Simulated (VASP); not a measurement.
# Hf3TiN3 (Pm-3m) in VASP: notebook, part 2 of 2

VASP 6.6.1. Earlier steps stand in the parts before.

## (4) Relaxation of cell and atoms, PBE, collinear spin

This run uses another cell than the first one, of 16.02 Å³/atom.

Contents of INCAR:

```
SYSTEM = Hf3TiN3
PREC = Accurate
ENCUT = 600
EDIFF = 1E-7
ISMEAR = 0
SIGMA = 0.2
LREAL = .FALSE.
LASPH = .TRUE.
NELM = 200
ALGO = Normal
ISIF = 3
LWAVE = .FALSE.
LCHARG = .FALSE.
ISPIN = 2
MAGMOM = 0 0 0 1 0 0 0
LORBIT = 11
LMAXMIX = 4
GGA = PE
IBRION = 2
NSW = 36
EDIFFG = -0.08
GGA_COMPAT = .FALSE.
NELMIN = 4
```

Contents of KPOINTS:

```
Automatic mesh
0
G
  4 4 4
  0 0 0
```

Contents of POSCAR:

```
Hf3TiN3
1.0
    4.8221434900      0.0000000000      0.0000000000
    0.0000000000      4.8221434900      0.0000000000
    0.0000000000      0.0000000000      4.8221434900
Hf Ti N
3 1 3
Direct
    0.0000000000      0.5000000000      0.5000000000
    0.5000000000      0.0000000000      0.5000000000
    0.5000000000      0.5000000000      0.0000000000
    0.5000000000      0.5000000000      0.5000000000
    0.0000000000      0.0000000000      0.5000000000
    0.5000000000      0.0000000000      0.0000000000
    0.0000000000      0.5000000000      0.0000000000
```

Potentials or basis: VASP PAW PBE potentials, release 64 (Hf_pv, Ti_sv, N).

The run is started by

```
$ cat potpaw_PBE.64/Hf_pv/POTCAR potpaw_PBE.64/Ti_sv/POTCAR potpaw_PBE.64/N/POTCAR > POTCAR
$ mpirun -np 1 vasp_std > vasp.out
```

OUTCAR:

```text
SYSTEM = Hf3TiN3
   PREC = Accurate
   ENCUT = 600
   EDIFF = 1E-7
   ISMEAR = 0
   LREAL = .FALSE.
   LASPH = .TRUE.
   NELM = 200
   ISIF = 3
   ISPIN = 2
   LORBIT = 11
   GGA = PE
   IBRION = 2
   NSW = 36
   EDIFFG = -0.08
   NELMIN = 4

 ion  position               nearest neighbor table
   1  0.000  0.500  0.500-   4 2.41   5 2.41   7 2.41   7 2.41   5 2.41   4 2.41   3 3.41   2 3.41
                             2 3.41   2 3.41   3 3.41   3 3.41   3 3.41   2 3.41
   2  0.500  0.000  0.500-   4 2.41   5 2.41   6 2.41   6 2.41   4 2.41   5 2.41   3 3.41   1 3.41
                             3 3.41   1 3.41   3 3.41   1 3.41   3 3.41   1 3.41
   3  0.500  0.500  0.000-   4 2.41   6 2.41   7 2.41   4 2.41   6 2.41   7 2.41   2 3.41   2 3.41
                             2 3.41   1 3.41   2 3.41   1 3.41   1 3.41   1 3.41
   4  0.500  0.500  0.500-   1 2.41   2 2.41   3 2.41   3 2.41   2 2.41   1 2.41
   5  0.000  0.000  0.500-   1 2.41   2 2.41   1 2.41   2 2.41
   6  0.500  0.000  0.000-   2 2.41   3 2.41   2 2.41   3 2.41
   7  0.000  0.500  0.000-   1 2.41   3 2.41   1 2.41   3 2.41

  LATTYP: Found a simple cubic cell.
 ALAT       =     4.8221434900

  Lattice vectors:

 A1 = (   4.8221434900,   0.0000000000,   0.0000000000)
 A2 = (   0.0000000000,   4.8221434900,   0.0000000000)
 A3 = (   0.0000000000,   0.0000000000,   4.8221434900)

Analysis of symmetry for initial positions (statically):
=====================================================================
 Subroutine PRICEL returns:
 Original cell was already a primitive cell.

 Routine SETGRP: Setting up the symmetry group for a
 simple cubic supercell.

 Subroutine GETGRP returns: Found 48 space group operations
 (whereof 48 operations were pure point group operations)
 out of a pool of 48 trial point group operations.

The static configuration has the point symmetry O_h .

Analysis of symmetry for dynamics (positions and initial velocities):
=====================================================================
 Subroutine PRICEL returns:
 Original cell was already a primitive cell.

 Routine SETGRP: Setting up the symmetry group for a
 simple cubic supercell.

 Subroutine GETGRP returns: Found 48 space group operations
 (whereof 48 operations were pure point group operations)
 out of a pool of 48 trial point group operations.

The dynamic configuration has the point symmetry O_h .
[... 158 lines left out ...]
  free energy    TOTEN  =       -59.20130351 eV

  energy without entropy =      -59.11104245  energy(sigma->0) =      -59.15617298

------------------------ aborting loop because EDIFF is reached ----------------------------------------

  FORCE on cell =-STRESS in cart. coord.  units (eV):
  Direction    XX          YY          ZZ          XY          YZ          ZX
  --------------------------------------------------------------------------------------
  -------------------------------------------------------------------------------------
  Total       -4.2224928     -4.2224928     -4.2224928      0.0000000      0.0000000      0.0000000
  in kB      -60.3335819    -60.3335819    -60.3335819      0.0000000      0.0000000      0.0000000
  external PRESSURE =     -60.3335819 kB  Pullay stress =       0.0000000 kB
[... 71 lines left out ...]
--------------------------------------- Ionic step        3  -------------------------------------------

 number of electron      56.9999988 magnetization      -0.0000241

 Free energy of the ion-electron system (eV)
  ---------------------------------------------------
  ext. energy  EPLUGINS =         0.00000000
  ---------------------------------------------------
  free energy    TOTEN  =       -59.30139175 eV

  energy without entropy =      -59.21503145  energy(sigma->0) =      -59.25821160

 E-fermi :   4.2156     XC(G=0): -11.1012

 val. band max:        4.2144475746   @ k =   0.0000   0.0000   0.0000
 cond. band min:       4.2568185383   @ k =   0.2500   0.2500   0.0000
 fundamental gap:      0.0423709637
 Fermi energy:         4.2156408871

 spin component 1

 k-point     1 :       0.0000    0.0000    0.0000
  band No.  band energies     occupation
      1     -51.1345      1.00000
      2     -28.5179      1.00000
      3     -28.5179      1.00000
      4     -28.5179      1.00000
      5     -25.7252      1.00000
      6     -25.7252      1.00000
[... 369 lines left out ...]
     34       6.4735      0.00000
     35       8.4711      0.00000
 Fermi energy:         4.2156408871

 spin component 2

 k-point     1 :       0.0000    0.0000    0.0000
  band No.  band energies     occupation
      1     -51.1345      1.00000
      2     -28.5179      1.00000
      3     -28.5179      1.00000
      4     -28.5179      1.00000
      5     -25.7252      1.00000
      6     -25.7252      1.00000
[... 403 lines left out ...]
  FREE ENERGIE OF THE ION-ELECTRON SYSTEM (eV)
  ---------------------------------------------------
  free  energy   TOTEN  =       -59.3013917477 eV

  energy  without entropy=      -59.2150314498  energy(sigma->0) =      -59.25821160

 reached required accuracy - stopping structural energy minimisation

 total charge

# of ion       s       p       d       tot
------------------------------------------
    1        0.357   6.369   1.773   8.499
    2        0.357   6.369   1.773   8.499
    3        0.357   6.369   1.773   8.499
    4        2.372   6.096   2.807  11.275
    5        1.263   2.260   0.000   3.523
    6        1.263   2.260   0.000   3.523
    7        1.263   2.260   0.000   3.523
--------------------------------------------------
tot          7.234  31.982   8.127  47.343

 magnetization (x)

# of ion       s       p       d       tot
------------------------------------------
    1       -0.000  -0.000  -0.000  -0.000
    2       -0.000  -0.000  -0.000  -0.000
    3       -0.000  -0.000  -0.000  -0.000
    4        0.000   0.000   0.000   0.000
    5       -0.000  -0.000   0.000  -0.000
    6       -0.000  -0.000   0.000  -0.000
    7       -0.000  -0.000   0.000  -0.000
--------------------------------------------------
tot         -0.000  -0.000  -0.000  -0.000
```

OSZICAR:

```text
N       E                     dE             d eps       ncg     rms          rms(c)
DAV:   1     0.494453043535E+03    0.49445E+03   -0.33067E+04  1416   0.185E+03
DAV:   2    -0.122725285868E+01   -0.49568E+03   -0.48323E+03  1481   0.483E+02
DAV:   3    -0.617099100467E+02   -0.60483E+02   -0.57172E+02  2236   0.129E+02
DAV:   4    -0.658252504335E+02   -0.41153E+01   -0.39540E+01  1808   0.277E+01
[... 58 lines left out ...]
DAV:  19    -0.593013918271E+02   -0.50262E-06   -0.96178E-06  1975   0.131E-02    0.411E-02
DAV:  20    -0.593013920008E+02   -0.17365E-06   -0.22817E-06  1397   0.932E-03    0.129E-02
DAV:  21    -0.593013917475E+02    0.25333E-06   -0.65189E-07  1653   0.404E-03    0.543E-03
DAV:  22    -0.593013917477E+02   -0.22828E-09   -0.14048E-07  1162   0.266E-03
   3 F= -.59301392E+02 E0= -.59258212E+02  d E =-.100088E+00  mag=    -0.0000
```

CONTCAR:

```text
Hf3TiN3
   1.00000000000000
     4.7484418192742552    0.0000000000000000    0.0000000000000000
     0.0000000000000000    4.7484418192742552    0.0000000000000000
     0.0000000000000000    0.0000000000000000    4.7484418192742552
  Hf              Ti              N
     3     1     3
Direct
     0.0000000000000000    0.5000000000000000    0.5000000000000000
     0.5000000000000000    0.0000000000000000    0.5000000000000000
     0.5000000000000000    0.5000000000000000    0.0000000000000000
     0.5000000000000000    0.5000000000000000    0.5000000000000000
     0.0000000000000000    0.0000000000000000    0.5000000000000000
     0.5000000000000000    0.0000000000000000    0.0000000000000000
     0.0000000000000000    0.5000000000000000    0.0000000000000000

  0.00000000E+00  0.00000000E+00  0.00000000E+00
  0.00000000E+00  0.00000000E+00  0.00000000E+00
  0.00000000E+00  0.00000000E+00  0.00000000E+00
  0.00000000E+00  0.00000000E+00  0.00000000E+00
  0.00000000E+00  0.00000000E+00  0.00000000E+00
  0.00000000E+00  0.00000000E+00  0.00000000E+00
  0.00000000E+00  0.00000000E+00  0.00000000E+00
```

It took 5.1 min on 1 thread of Oxide Virtual Turin-like, shared host; peak memory 0.3 GiB.

Results:

| Item | Value |
| --- | --- |
| Free energy | -59.3014 eV |
| Relaxed volume | 15.30 Å³/atom |
| Relaxed cell | a = 4.748 Å, b = 4.748 Å, c = 4.748 Å, α = 90.00°, β = 90.00°, γ = 90.00° |
| Space group after relaxing (to 0.1 Å) | Pm-3m (No. 221) |
| Energy gained by relaxing | 14.3 meV/atom |
| Ionic steps | 3 |
| Pressure after relaxing | -0.1 GPa |
| Net moment | 0.00 μB per cell |
| Valence electrons inside the program's atomic spheres | Hf 8.50; Ti 11.28; N 3.52 |

The path:
| step | energy change (eV) | largest force (eV/Å) | pressure (GPa) | volume (Å³) |
| --- | --- | --- | --- | --- |
| 1 | 0.0000 | 0.0000 | -6.03 | 112.13 |
| 2 | -0.0119 | 0.0000 | 6.66 | 102.62 |
| 3 | -0.1001 | 0.0000 | -0.05 | 107.07 |

Final structure:
```
Hf Ti N
1.0
     4.74844    0.00000    0.00000
     0.00000    4.74844    0.00000
     0.00000    0.00000    4.74844
Hf Ti N
3 1 3
Direct
  0.00000 0.50000 0.50000
  0.50000 0.00000 0.50000
  0.50000 0.50000 0.00000
  0.50000 0.50000 0.50000
  0.00000 0.00000 0.50000
  0.50000 0.00000 0.00000
  0.00000 0.50000 0.00000
```

Caveat: spin-orbit coupling is left out, which moves the levels of the heavy elements.

## (5) Overview

```tsv
task	cell	cutoff (eV)	gap on the mesh (eV)	pressure (GPa)	moment (μB)
single point	a = 4.474 Å, 7 atoms, atomic positions A	520	none	-1.5	0.00
relaxation of cell and atoms	relaxed from a = 4.739 Å, 7 atoms, atomic positions A	600	none	-0.6	0.00
relaxation of cell and atoms	relaxed from a = 4.822 Å, 7 atoms, atomic positions B	600	none	-0.1	0.00
```

Alike in all rows: level PBE; potentials or basis VASP PAW PBE potentials, release 64 (Hf_pv, Ti_sv, N); spin collinear; k mesh 4 × 4 × 4; smearing gaussian 0.2 eV.

Caveats: spin-orbit coupling is left out, which moves the levels of the heavy elements; the volume moved by over 15 % at a fixed basis, so the end points are rough (at least some runs).

Absolute energies hang on the potentials; compare differences alone.

The gap in the log of VASP goes by the Fermi energy; the results here count the filled bands.